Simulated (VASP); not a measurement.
# Al6O in VASP: further runs

The runs below take Al6O through single point, with PBE.

Everything below comes from runs of VASP 6.6.1. Logs are shortened: lines on timing, memory, paths and dates and some standing lists are left out, and cuts for length are marked.

## (1) The cell of the first run

The structure is cubic, space group Fm-3m (No. 225). Conventional cell: a = 7.821 Å, b = 7.821 Å, c = 7.821 Å, α = 90.00°, β = 90.00°, γ = 90.00°. Within 3.6 Å of Al (site symmetry mmm) lie 8 Al at 2.77 Å and 2 O at 2.77 Å. O (site symmetry m-3m) has 12 Al at 2.77 Å within 3.6 Å.

The cell was generated, and may not be a known phase.

## (2) Single point, PBE

File INCAR:

```
SYSTEM = Al6O
PREC = Accurate
ENCUT = 600
EDIFF = 1E-6
ISMEAR = 0
SIGMA = 0.2
LREAL = .FALSE.
LASPH = .TRUE.
NELM = 120
ALGO = Normal
ISIF = 2
LWAVE = .FALSE.
LCHARG = .TRUE.
GGA = PE
LELF = .TRUE.
LVHAR = .TRUE.
NBANDS = 21
GGA_COMPAT = .FALSE.
```

File KPOINTS:

```
regular mesh
0
G
  4 4 4
  0 0 0
```

File POSCAR:

```
Al6O
1.0
    0.0000000000      3.9106202856      3.9106202856
    3.9106202856      0.0000000000      3.9106202856
    3.9106202856      3.9106202856      0.0000000000
Al O
6 1
Direct
    0.5000000000      0.5000000000      0.0000000000
    0.5000000000      0.0000000000      0.5000000000
    0.0000000000      0.0000000000      0.5000000000
    0.0000000000      0.5000000000      0.0000000000
    0.0000000000      0.5000000000      0.5000000000
    0.5000000000      0.0000000000      0.0000000000
    0.0000000000      0.0000000000      0.0000000000
```

Potentials or basis: VASP PAW PBE potentials, release 64 (Al, O).

Run with:

```console
$ cat potpaw_PBE.64/Al/POTCAR potpaw_PBE.64/O/POTCAR > POTCAR
$ mpirun -np 1 vasp_std > vasp.out
```

OUTCAR:

```text
SYSTEM = Al6O
   PREC = Accurate
   ENCUT = 600
   EDIFF = 1E-6
   ISMEAR = 0
   LREAL = .FALSE.
   LASPH = .TRUE.
   NELM = 120
   ISIF = 2
   GGA = PE

 ion  position               nearest neighbor table
   1  0.500  0.500  0.000-   4 2.77   6 2.77   2 2.77   5 2.77   2 2.77   6 2.77   4 2.77   5 2.77

   2  0.500  0.000  0.500-   3 2.77   6 2.77   1 2.77   6 2.77   1 2.77   5 2.77   3 2.77   5 2.77

   3  0.000  0.000  0.500-   2 2.77   5 2.77   4 2.77   6 2.77   4 2.77   5 2.77   2 2.77   6 2.77

   4  0.000  0.500  0.000-   1 2.77   5 2.77   3 2.77   5 2.77   3 2.77   6 2.77   1 2.77   6 2.77

   5  0.000  0.500  0.500-   3 2.77   4 2.77   1 2.77   4 2.77   2 2.77   3 2.77   1 2.77   2 2.77

   6  0.500  0.000  0.000-   1 2.77   2 2.77   2 2.77   3 2.77   1 2.77   4 2.77   3 2.77   4 2.77

   7  0.000  0.000  0.000-

  LATTYP: Found a face centered cubic cell.
 ALAT       =     7.8212405712

  Lattice vectors:

 A1 = (   0.0000000000,   3.9106202856,   3.9106202856)
 A2 = (   3.9106202856,   0.0000000000,   3.9106202856)
 A3 = (   3.9106202856,   3.9106202856,   0.0000000000)

Analysis of symmetry for initial positions (statically):
=====================================================================
 Subroutine PRICEL returns:
 Original cell was already a primitive cell.

 Routine SETGRP: Setting up the symmetry group for a
 face centered cubic supercell.

 Subroutine GETGRP returns: Found 48 space group operations
 (whereof 48 operations were pure point group operations)
 out of a pool of 48 trial point group operations.

The static configuration has the point symmetry O_h .

Analysis of symmetry for dynamics (positions and initial velocities):
=====================================================================
 Subroutine PRICEL returns:
 Original cell was already a primitive cell.

 Routine SETGRP: Setting up the symmetry group for a
 face centered cubic supercell.

 Subroutine GETGRP returns: Found 48 space group operations
 (whereof 48 operations were pure point group operations)
 out of a pool of 48 trial point group operations.

The dynamic configuration has the point symmetry O_h .

 Subroutine INISYM returns: Found 48 space group operations
 (whereof 48 operations are pure point group operations),
 and found     1 'primitive' translations

----------------------------------------------------------------------------------------

                                     Primitive cell

  volume of cell :     119.6098

  direct lattice vectors                    reciprocal lattice vectors
     0.000000000  3.910620286  3.910620286    -0.127856955  0.127856955  0.127856955
     3.910620286  0.000000000  3.910620286     0.127856955 -0.127856955  0.127856955
     3.910620286  3.910620286  0.000000000     0.127856955  0.127856955 -0.127856955

  length of vectors
     5.530452245  5.530452245  5.530452245     0.221454741  0.221454741  0.221454741

  position of ions in fractional coordinates (direct lattice)
     0.500000000  0.500000000  0.000000000
     0.500000000  0.000000000  0.500000000
     0.000000000  0.000000000  0.500000000
     0.000000000  0.500000000  0.000000000
     0.000000000  0.500000000  0.500000000
     0.500000000  0.000000000  0.000000000
     0.000000000  0.000000000  0.000000000

  ion indices of the primitive-cell ions
   primitive index   ion index
                 1           1
                 2           2
                 3           3
                 4           4
                 5           5
                 6           6
                 7           7

----------------------------------------------------------------------------------------

 KPOINTS: regular mesh

Automatic generation of k-mesh.
 Grid dimensions read from file:
 generate k-points for:    4    4    4

 Generating k-lattice:

  Cartesian coordinates                     Fractional coordinates (reciprocal lattice)
    -0.031964239  0.031964239  0.031964239     0.250000000  0.000000000  0.000000000
     0.031964239 -0.031964239  0.031964239     0.000000000  0.250000000  0.000000000
     0.031964239  0.031964239 -0.031964239     0.000000000  0.000000000  0.250000000

  Length of vectors
     0.055363685  0.055363685  0.055363685

  Shift w.r.t. Gamma in fractional coordinates (k-lattice)
     0.000000000  0.000000000  0.000000000

 Subroutine IBZKPT returns following result:
 ===========================================

 Found      8 irreducible k-points:

 Following reciprocal coordinates:
            Coordinates               Weight
  0.000000  0.000000  0.000000      1.000000
  0.250000  0.000000  0.000000      8.000000
  0.500000  0.000000  0.000000      4.000000
  0.250000  0.250000  0.000000      6.000000
  0.500000  0.250000  0.000000     24.000000
 -0.250000  0.250000  0.000000     12.000000
  0.500000  0.500000  0.000000      3.000000
 -0.250000  0.500000  0.250000      6.000000
   k-points           NKPTS =      8   k-points in BZ     NKDIM =      8   number of bands    NBANDS=     21
   number of dos      NEDOS =    301   number of ions     NIONS =      7
   total plane-waves  NPLWV = 110592
   dimension x,y,z NGX =    48 NGY =   48 NGZ =   48
   dimension x,y,z NGXF=    96 NGYF=   96 NGZF=   96
   ions per type =               6   1
   NGX,Y,Z   is equivalent  to a cutoff of  14.43, 14.43, 14.43 a.u.
   NGXF,Y,Z  is equivalent  to a cutoff of  28.86, 28.86, 28.86 a.u.
 SYSTEM =  Al6O
   PREC   = accura    normal or accurate (medium, high low for compatibility)
   ISTART =      0    job   : 0-new  1-cont  2-samecut
   ICHARG =      2    charge: 1-file 2-atom 10-const
   ISPIN  =      1    spin polarized calculation?
   LNONCOLLINEAR =      F non collinear calculations
   LSORBIT =      F    spin-orbit coupling
   LASPH  =      T    aspherical Exc in radial PAW
   ENCUT  =  600.0 eV  44.10 Ry    6.64 a.u.  11.05 11.05 11.05*2*pi/ulx,y,z
   NELM   =    120;   NELMIN=  2; NELMDL= -5     # of ELM steps
   EDIFF  = 0.1E-05   stopping-criterion for ELM
   LREAL  =      F    real-space projection
   EDIFFG = 0.1E-04   stopping-criterion for IOM
   NSW    =      0    number of steps for IOM
   IBRION =     -1    ionic relax: 0-MD 1-quasi-New 2-CG
   NFREE  =      0    steps in history (QN), initial steepest desc. (CG)
   ISIF   =      2    stress and relaxation
   ISYM   =      2    0-nonsym 1-usesym 2-fastsym
   POTIM  = 0.5000    time-step for ionic-motion
   TEBEG  =    0.0;   TEEND  =   0.0 temperature during run
   PSTRESS=    0.0 pullay stress
   NELECT =      24.0000    total number of electrons
   NUPDOWN=      -1.0000    fix difference up-down
   EMIN   =  10.00;   EMAX   =-10.00  energy-range for DOS
   EFERMI =   0.00;   METHOD = LEGACY
   ISMEAR =     0;   SIGMA  =   0.20  broadening in eV -4-tet -1-fermi 0-gaus
   EFERMI_NEDOS =   21; number of points for ismear=-14 and -15
   IALGO  =     38    algorithm
   IMIX   =      4    mixing-type and parameters
     AMIX     =   0.40;   BMIX     =  1.00
     AMIX_MAG =   1.60;   BMIX_MAG =  1.00
  volume/ion in A,a.u.               =      17.09       115.31
  Fermi-wavevector in a.u.,A,eV,Ry     =   0.958421  1.811153 12.497911  0.918571
  Thomas-Fermi vector in A             =   2.087527
   LORBIT       =      0    0 simple, 1 ext, 2 COOP (PROOUT), +10 PAW based schemes
   GGA     = PE    functional components
   LHFCALC =     F    Hartree Fock is set to
   AEXX    =    0.0000 exact exchange contribution
   IVDW    =     0    specifies the selected vdW correction
   LEPSILON=     F    determine dielectric tensor
   LRPA    =     F    only Hartree local field effects (RPA)
 non-spin polarized calculation
 Gauss-broadening in eV      SIGMA  =   0.20
  energy-cutoff  :      600.00
  volume of cell :      119.61
 maximum number of plane-waves:      4015
 NGX is ok and might be reduce to    48

 number of electron      24.0000001 magnetization

 Free energy of the ion-electron system (eV)
  ---------------------------------------------------
  ext. energy  EPLUGINS =         0.00000000
  ---------------------------------------------------
  free energy    TOTEN  =       -26.63528071 eV

  energy without entropy =      -26.55900288  energy(sigma->0) =      -26.59714180

 E-fermi :   6.4678     XC(G=0):  -9.7854

 val. band max:        6.4006193957   @ k =   0.5000   0.5000   0.0000
 cond. band min:       6.5123119429   @ k =  -0.2500   0.2500   0.0000
 fundamental gap:      0.1116925472
 Fermi energy:         6.4678368680

 k-point     1 :       0.0000    0.0000    0.0000
  band No.  band energies     occupation
      1     -11.4358      2.00000
      2      -3.1647      2.00000
      3       1.5002      2.00000
      4       1.5002      2.00000
      5       1.5002      2.00000
      6       1.6899      2.00000
[... 13 lines left out ...]
     20      13.5244      0.00000
     21      13.5328      0.00000

 k-point     2 :       0.2500    0.0000    0.0000
  band No.  band energies     occupation
      1     -11.4228      2.00000
      2      -2.8954      2.00000
      3      -0.2009      2.00000
      4       1.2260      2.00000
      5       1.2260      2.00000
      6       2.0905      2.00000
[... 13 lines left out ...]
     20      10.7203      0.00000
     21      12.1528      0.00000

 k-point     3 :       0.5000    0.0000    0.0000
  band No.  band energies     occupation
      1     -11.4097      2.00000
      2      -2.2631      2.00000
      3      -1.5629      2.00000
      4       1.0728      2.00000
      5       1.0728      2.00000
      6       2.7353      2.00000
[... 13 lines left out ...]
     20      11.7511      0.00000
     21      11.8901      0.00000

 k-point     4 :       0.2500    0.2500    0.0000
  band No.  band energies     occupation
      1     -11.4186      2.00000
      2      -2.8220      2.00000
      3       0.4336      2.00000
      4       0.6442      2.00000
      5       0.6442      2.00000
      6       1.3466      2.00000
[... 13 lines left out ...]
     20      10.7554      0.00000
     21      11.2666      0.00000

 k-point     5 :       0.5000    0.2500    0.0000
  band No.  band energies     occupation
      1     -11.4056      2.00000
      2      -2.2282      2.00000
      3      -1.2292      2.00000
      4       0.5099      2.00000
      5       0.6023      2.00000
      6       1.8269      2.00000
[... 13 lines left out ...]
     20      10.9186      0.00000
     21      11.8120      0.00000

 k-point     6 :      -0.2500    0.2500    0.0000
  band No.  band energies     occupation
      1     -11.4099      2.00000
      2      -2.4274      2.00000
      3      -1.0957      2.00000
      4       0.5642      2.00000
      5       0.9742      2.00000
      6       2.3739      2.00000
[... 13 lines left out ...]
     20      11.7888      0.00000
     21      11.8536      0.00000

 k-point     7 :       0.5000    0.5000    0.0000
  band No.  band energies     occupation
      1     -11.4015      2.00000
      2      -2.2358      2.00000
      3      -0.1293      2.00000
      4       0.0831      2.00000
      5       0.1694      2.00000
      6       0.1694      2.00000
[... 13 lines left out ...]
     20       9.3186      0.00000
     21      10.3925      0.00000

 k-point     8 :      -0.2500    0.5000    0.2500
  band No.  band energies     occupation
      1     -11.4014      2.00000
      2      -1.6623      2.00000
      3      -1.6623      2.00000
      4      -0.3658      2.00000
      5       0.9480      2.00000
      6       2.4270      2.00000
[... 13 lines left out ...]
     20      10.8579      0.00000
     21      11.3971      0.00000

------------------------ aborting loop because EDIFF is reached ----------------------------------------

  FORCE on cell =-STRESS in cart. coord.  units (eV):
  Direction    XX          YY          ZZ          XY          YZ          ZX
  --------------------------------------------------------------------------------------
  -------------------------------------------------------------------------------------
  Total        0.1763902      0.1763902      0.1763902     -0.0000000     -0.0000000      0.0000000
  in kB        2.3627514      2.3627514      2.3627514     -0.0000000     -0.0000000      0.0000000
  external PRESSURE =       2.3627514 kB  Pullay stress =       0.0000000 kB

 VOLUME and BASIS-vectors are now :
 -----------------------------------------------------------------------------
  energy-cutoff  :      600.00
  volume of cell :      119.61
      direct lattice vectors                 reciprocal lattice vectors
     0.000000000  3.910620286  3.910620286    -0.127856955  0.127856955  0.127856955
     3.910620286  0.000000000  3.910620286     0.127856955 -0.127856955  0.127856955
     3.910620286  3.910620286  0.000000000     0.127856955  0.127856955 -0.127856955

 POSITION                                       TOTAL-FORCE (eV/Angst)
 -----------------------------------------------------------------------------------
      1.95531      1.95531      3.91062         0.000000      0.000000      0.000000
      1.95531      3.91062      1.95531        -0.000000      0.000000      0.000000
      1.95531      1.95531      0.00000        -0.000000     -0.000000     -0.000000
      1.95531      0.00000      1.95531        -0.000000     -0.000000      0.000000
      3.91062      1.95531      1.95531         0.000000      0.000000      0.000000
      0.00000      1.95531      1.95531        -0.000000      0.000000      0.000000
      0.00000      0.00000      0.00000        -0.000000      0.000000      0.000000
 -----------------------------------------------------------------------------------
    total drift:                               -0.000000     -0.000000     -0.000000

  FREE ENERGIE OF THE ION-ELECTRON SYSTEM (eV)
  ---------------------------------------------------
  free  energy   TOTEN  =       -26.6352807145 eV

  energy  without entropy=      -26.5590028758  energy(sigma->0) =      -26.59714180
```

Run time: 49 s. Hardware: 1 thread of Intel Xeon 8481C, shared host; peak memory 0.3 GiB.

What came out:

```
Free energy            : -26.6353 eV
Pressure               : 0.2 GPa
Band gap on the k mesh : zero (bands 12 and 13 overlap by 0.99 eV)
```

[end of part 1 of 2]

The gap in the log of VASP goes by the Fermi energy; the results here count the filled bands.